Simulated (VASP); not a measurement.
# Ta6F in VASP: a series of runs

Ta6F is run at these levels: LDA; tasks: single point.

All numbers are computed with VASP 6.6.1; they aren't measurements. Logs are shortened: lines on timing, memory, paths and dates and some standing lists are left out, and cuts for length are marked.

**1. The cell of the first run**

The cell holds a slab with vacuum, 7 atoms: a = 4.600 Å, b = 4.600 Å, c = 21.402 Å, α = 90.00°, β = 90.00°, γ = 120.00°.

**2. Single point, LDA, collinear spin**

INCAR

```
SYSTEM = Ta6F
  PREC = Accurate
  ENCUT = 520
  EDIFF = 1E-6
  ISMEAR = 0
  SIGMA = 0.1
  LREAL = .FALSE.
  LASPH = .TRUE.
  NELM = 150
  ALGO = Normal
  ISIF = 2
  LWAVE = .FALSE.
  LCHARG = .FALSE.
  ISPIN = 2
  MAGMOM = 0 0 0 0 0 0 1
  LORBIT = 11
  LMAXMIX = 4
  LDIPOL = .TRUE.
  IDIPOL = 3
  DIPOL = 0.5 0.5 0.315
  NBANDS = 50
```

KPOINTS

```
Automatic mesh
0
G
  6 6 1
  0 0 0
```

POSCAR

```
Ta6F
1.0
    4.6002247516      0.0000000000      0.0000000000
   -2.3001123758      3.9839114980      0.0000000000
    0.0000000000      0.0000000000     21.4017722141
Ta F
6 1
Direct
    0.6666666667      0.3333333333      0.1869004099
    0.3333333333      0.6666666667      0.2307760729
    0.0000000000      0.0000000000      0.2746517360
    0.6666666667      0.3333333333      0.3157775353
    0.3333333333      0.6666666667      0.3543568624
    0.0000000000      0.0000000000      0.3925736677
    0.3333333333     -0.3333333333      0.4533163010
```

Potentials or basis: VASP PAW LDA potentials, release 64 (Ta_pv, F).

On the command line:

```bash
$ cat potpaw_LDA.64/Ta_pv/POTCAR potpaw_LDA.64/F/POTCAR > POTCAR
$ mpirun -np 1 vasp_std > vasp.out
```

OUTCAR:

```text
SYSTEM = Ta6F
   PREC = Accurate
   ENCUT = 520
   EDIFF = 1E-6
   ISMEAR = 0
   LREAL = .FALSE.
   LASPH = .TRUE.
   NELM = 150
   ISIF = 2
   ISPIN = 2
   LORBIT = 11

 ion  position               nearest neighbor table
   1  0.667  0.333  0.187-   4 2.76   2 2.82   2 2.82   2 2.82   3 3.25   3 3.25   3 3.25
   2  0.333  0.667  0.231-   5 2.64   1 2.82   1 2.82   3 2.82   1 2.82   3 2.82   3 2.82   4 3.22
                             4 3.22   4 3.22
   3  0.000  0.000  0.275-   6 2.52   4 2.80   4 2.80   4 2.80   2 2.82   2 2.82   2 2.82   5 3.16
                             5 3.16   5 3.16   1 3.25   1 3.25   1 3.25
   4  0.667  0.333  0.316-   1 2.76   5 2.78   5 2.78   5 2.78   3 2.80   3 2.80   3 2.80   6 3.12
                             6 3.12   6 3.12   2 3.22   2 3.22   2 3.22
   5  0.333  0.667  0.354-   7 2.12   2 2.64   6 2.78   6 2.78   6 2.78   4 2.78   4 2.78   4 2.78
                             3 3.16   3 3.16   3 3.16
   6  0.000  0.000  0.393-   3 2.52   5 2.78   5 2.78   5 2.78   4 3.12   4 3.12   4 3.12
   7  0.333  0.667  0.453-   5 2.12

  LATTYP: Found a hexagonal cell.
 ALAT       =     4.6002247516
 C/A-ratio  =     4.6523318685

  Lattice vectors:

 A1 = (   4.6002247516,   0.0000000000,   0.0000000000)
 A2 = (  -2.3001123758,   3.9839114980,   0.0000000000)
 A3 = (   0.0000000000,   0.0000000000,  21.4017722141)

Analysis of symmetry for initial positions (statically):
=====================================================================
 Subroutine PRICEL returns:
 Original cell was already a primitive cell.

 Routine SETGRP: Setting up the symmetry group for a
 hexagonal supercell.

 Subroutine GETGRP returns: Found  6 space group operations
 (whereof  6 operations were pure point group operations)
 out of a pool of 24 trial point group operations.

The static configuration has the point symmetry C_3v.

Analysis of symmetry for dynamics (positions and initial velocities):
=====================================================================
 Subroutine PRICEL returns:
 Original cell was already a primitive cell.

 Routine SETGRP: Setting up the symmetry group for a
 hexagonal supercell.

 Subroutine GETGRP returns: Found  6 space group operations
 (whereof  6 operations were pure point group operations)
 out of a pool of 24 trial point group operations.

The dynamic configuration has the point symmetry C_3v.

Analysis of structural, dynamic, and magnetic symmetry:
=====================================================================
 Subroutine PRICEL returns:
 Original cell was already a primitive cell.

[... 148 lines left out ...]
  free energy    TOTEN  =       -75.74351593 eV

  energy without entropy =      -75.68317864  energy(sigma->0) =      -75.71334729

 E-fermi :  -1.4158     XC(G=0):  -4.6782

 val. band max:       -1.4235407464   @ k =   0.1667   0.1667   0.0000
 cond. band min:      -1.4003726328   @ k =   0.1667   0.1667   0.0000
 fundamental gap:      0.0231681137
 Fermi energy:        -1.4157535700

 spin component 1

 k-point     1 :       0.0000    0.0000    0.0000
  band No.  band energies     occupation
      1     -35.9896      1.00000
      2     -35.8309      1.00000
      3     -35.6776      1.00000
      4     -35.6776      1.00000
      5     -35.6024      1.00000
      6     -35.6024      1.00000
[... 346 lines left out ...]
     47       1.2675      0.00000
     48       1.4536      0.00000
 Fermi energy:        -1.4157535700

 spin component 2

 k-point     1 :       0.0000    0.0000    0.0000
  band No.  band energies     occupation
      1     -35.9896      1.00000
      2     -35.8309      1.00000
      3     -35.6776      1.00000
      4     -35.6776      1.00000
      5     -35.6024      1.00000
      6     -35.6024      1.00000
[... 346 lines left out ...]
     47       1.2675      0.00000
     48       1.4536      0.00000
 [bands above 48 left out]

------------------------ aborting loop because EDIFF is reached ----------------------------------------

 vacuum level on the upper side and lower side of the slab       (xc-potential included)         0.441        -0.809

  FORCE on cell =-STRESS in cart. coord.  units (eV):
  Direction    XX          YY          ZZ          XY          YZ          ZX
  --------------------------------------------------------------------------------------
  -------------------------------------------------------------------------------------
  Total       -5.2212689     -5.2212689     -2.8859517     -0.0000000      0.0000000      0.0000000
  in kB      -21.3279036    -21.3279036    -11.7885710     -0.0000000      0.0000000      0.0000000
  external PRESSURE =     -18.1481261 kB  Pullay stress =       0.0000000 kB

 VOLUME and BASIS-vectors are now :
 -----------------------------------------------------------------------------
  energy-cutoff  :      520.00
  volume of cell :      392.23
      direct lattice vectors                 reciprocal lattice vectors
     4.600224752  0.000000000  0.000000000     0.217380683  0.125504796  0.000000000
    -2.300112376  3.983911498  0.000000000     0.000000000  0.251009592  0.000000000
     0.000000000  0.000000000 21.401772214     0.000000000  0.000000000  0.046725102

 POSITION                                       TOTAL-FORCE (eV/Angst)
 -----------------------------------------------------------------------------------
      2.30011      1.32797      4.00000        -0.000000     -0.000000      1.848029
     -0.00000      2.65594      4.93902        -0.000000     -0.000000     -0.947221
      0.00000      0.00000      5.87803        -0.000000     -0.000000     -1.742166
      2.30011      1.32797      6.75820         0.000000     -0.000000     -0.392334
     -0.00000      2.65594      7.58386        -0.000000      0.000000      2.051715
      0.00000      0.00000      8.40177         0.000000     -0.000000      0.201281
     -0.00000      2.65594      9.70177         0.000000      0.000000     -1.019304
 -----------------------------------------------------------------------------------
    total drift:                                0.000000     -0.000000      0.000187

  FREE ENERGIE OF THE ION-ELECTRON SYSTEM (eV)
  ---------------------------------------------------
  free  energy   TOTEN  =       -75.7435159321 eV

  energy  without entropy=      -75.6831786434  energy(sigma->0) =      -75.71334729

 vacuum level on the upper side and lower side of the slab         3.472         2.195

 total charge

# of ion       s       p       d       tot
------------------------------------------
    1        0.395   6.012   2.424   8.831
    2        0.401   6.105   2.575   9.082
    3        0.389   6.179   2.503   9.071
    4        0.380   6.190   2.448   9.018
    5        0.389   6.181   2.522   9.092
    6        0.403   6.027   2.513   8.942
    7        1.733   4.274   0.000   6.007
--------------------------------------------------
tot          4.091  40.968  14.984  60.043

 magnetization (x)

# of ion       s       p       d       tot
------------------------------------------
    1        0.000   0.000   0.000   0.000
    2       -0.000   0.000   0.000   0.000
    3       -0.000  -0.000  -0.000  -0.000
    4       -0.000   0.000   0.000   0.000
    5        0.000   0.000  -0.000  -0.000
    6        0.000  -0.000  -0.000  -0.000
    7        0.000   0.000   0.000   0.000
--------------------------------------------------
tot          0.000   0.000   0.000   0.000
```

Run time: 16 min. Hardware: 1 thread of Intel Xeon 8481C, shared host; peak memory 0.53 GiB.

What came out:

```
Free energy                                           : -75.7435 eV
Largest force                                         : 2.052 eV/Å
Net moment                                            : 0.00 μB per cell
Valence electrons inside the program's atomic spheres : Ta 8.83, 9.08, 9.07, 9.02, 9.09, 8.94; F 6.01
```

Forces in eV/Å, atoms in the order of the input:
```
Ta   0.000  0.000  1.848
Ta   0.000  0.000 -0.947
Ta   0.000  0.000 -1.742
Ta   0.000  0.000 -0.392
Ta   0.000  0.000  2.052
Ta   0.000  0.000  0.201
F    0.000  0.000 -1.019
```

Levels at points of the mesh, in eV from the Fermi level:
Spin up:
| k point | band 33 | band 34 | band 35 | band 36 | band 37 | band 38 | band 39 | band 40 | band 41 | band 42 |
| --- | --- | --- | --- | --- | --- | --- | --- | --- | --- | --- |
| (0.00, 0.00, 0.00) | -0.82 | -0.82 | -0.64 | -0.28 | -0.28 | 0.19 | 0.36 | 0.36 | 1.15 | 2.46 |
| (0.50, 0.00, 0.00) | -1.15 | -0.99 | -0.79 | -0.27 | -0.05 | 0.35 | 0.66 | 1.18 | 1.43 | 1.46 |
Spin down:
```tsv
k point	band 33	band 34	band 35	band 36	band 37	band 38	band 39	band 40	band 41	band 42
(0.00, 0.00, 0.00)	-0.82	-0.82	-0.64	-0.28	-0.28	0.19	0.36	0.36	1.15	2.46
(0.50, 0.00, 0.00)	-1.15	-0.99	-0.79	-0.27	-0.05	0.35	0.66	1.18	1.43	1.46
```

Caveat: spin-orbit coupling is left out, which moves the levels of the heavy elements.

**3. Single point, LDA, collinear spin**

INCAR

```
  PREC = Accurate
  ENCUT = 520
  EDIFF = 1E-6
  ISMEAR = 0
  SIGMA = 0.1
  LREAL = False
  LASPH = True
  NELM = 150
  ALGO = Normal
  ISIF = 2
  LWAVE = False
  LCHARG = True
  ISPIN = 2
  MAGMOM = 0 0 0 0 0 0 1
  LORBIT = 11
  LMAXMIX = 4
  LDIPOL = True
  IDIPOL = 3
  DIPOL = 0.5 0.5 0.319
  GGA = CA
  LELF = True
  LVHAR = True
  LVACPOTAV = True
  NBANDS = 50
```

KPOINTS

```
Automatic mesh
0
Gamma
  6 6 1
```

POSCAR, as its differences from that of step 2:

```diff
@@ -14,2 +14,2 @@
     0.0000000000      0.0000000000      0.3925736677
-    0.3333333333     -0.3333333333      0.4533163010
+    0.6666666667     -0.6666666667      0.4799496094
```

Potentials or basis: VASP PAW LDA potentials, release 64 (Ta_pv, F).

On the command line:

```bash
$ cat potpaw_LDA.64/Ta_pv/POTCAR potpaw_LDA.64/F/POTCAR > POTCAR
$ mpirun -np 1 vasp_std > vasp.out
```

Wall time 18 min (1 thread of Intel Xeon (Emerald Rapids), shared host); peak memory 0.53 GiB.

It converged, with:

| Item | Value |
| --- | --- |
| Free energy | -73.5531 eV |
| Largest force | 2.497 eV/Å |
| Net moment | 0.00 μB per cell |
| Valence electrons inside the program's atomic spheres | Ta 8.84, 9.07, 9.01, 9.11, 8.87 (each value once); F 5.92 |

Forces on the atoms (eV/Å):
```
Ta   0.000  0.000  2.324
Ta   0.000  0.000 -0.562
Ta   0.000  0.000 -2.497
Ta   0.000  0.000  0.125
Ta   0.000  0.000  0.263
Ta   0.000  0.000  2.249
F    0.000  0.000 -1.902
```

Levels at points of the mesh, in eV from the Fermi level:
Spin up:
| k point | band 33 | band 34 | band 35 | band 36 | band 37 | band 38 | band 39 | band 40 | band 41 | band 42 |
| --- | --- | --- | --- | --- | --- | --- | --- | --- | --- | --- |
| (0.00, 0.00, 0.00) | -0.69 | -0.69 | -0.65 | -0.17 | -0.17 | 0.29 | 0.33 | 0.33 | 0.95 | 2.50 |
| (0.50, 0.00, 0.00) | -0.89 | -0.88 | -0.66 | -0.22 | -0.11 | 0.52 | 0.77 | 1.17 | 1.26 | 1.39 |
Spin down:
```csv
k point,band 34,band 35,band 36,band 37,band 38,band 39,band 40,band 41
"(0.00, 0.00, 0.00)",-0.69,-0.65,-0.17,-0.17,0.29,0.33,0.33,0.95
"(0.50, 0.00, 0.00)",-0.88,-0.66,-0.22,-0.11,0.52,0.77,1.17,1.26
```

Caveat: spin-orbit coupling is left out, which moves the levels of the heavy elements.
